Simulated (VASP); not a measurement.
Input of a VASP 6.6.1 run:

INCAR

```
PREC     = Accurate       # precision mode
ENCUT    = 600            # plane-wave cutoff, eV
EDIFF    = 1E-6           # SCF threshold, eV
ISMEAR   = 0              # smearing method
SIGMA    = 0.2            # smearing width, eV
LREAL    = F              # projectors in reciprocal space
LASPH    = T              # aspherical terms in the spheres
NELM     = 120            # most SCF steps
ALGO     = Normal         # electronic algorithm
ISIF     = 2              # what is computed and relaxed
LWAVE    = F              # write WAVECAR
LCHARG   = F              # write CHGCAR
GGA      = PE             # functional
NBANDS   = 26             # bands
GGA_COMPAT= F
```

The input KPOINTS:

```
Automatic mesh
0
Gamma
  4 4 2
```

POSCAR

```
InReSb2Te
1.0
    3.8454704371     -2.2870791341      0.1186049398
    3.8454704371      2.2870791341      0.1186049398
    0.0996023913      0.0000000000      8.1181298551
In Re Sb Te
1 1 2 1
Direct
    0.0247686022      0.0247686022     -0.0345996751
    0.3593818160      0.3593818160      0.7644168202
    0.3801965992      0.3801965992      0.4432433558
    0.6992938182      0.6992938182      0.7346597227
    0.7280822144      0.7280822144      0.2415797564
```

Potentials or basis: VASP PAW PBE potentials, release 64 (In_d, Re, Sb, Te).

Run with:

```bash
$ cat potpaw_PBE.64/In_d/POTCAR potpaw_PBE.64/Re/POTCAR potpaw_PBE.64/Sb/POTCAR potpaw_PBE.64/Te/POTCAR > POTCAR
$ mpirun -np 1 vasp_std > vasp.out
```

(1) Predict the band gap on the k mesh.

(2) What does it give for the largest force?

(3) Estimate the pressure.

Answers

(1) zero (bands 18 and 19 overlap by 1.37 eV).

(2) 0.083 eV/Å.

(3) 0.0 GPa.

Caveat: the k points lie up to 0.40 Å⁻¹ apart, too coarse for converged energies and pressures of a metal; spin-orbit coupling is left out, which moves the levels of the heavy elements.

Time and hardware: the PBE single point behind this (5 atoms in its input) needed 88 s of wall time on one MPI rank of Intel Xeon 8481C. The host was shared with other jobs.
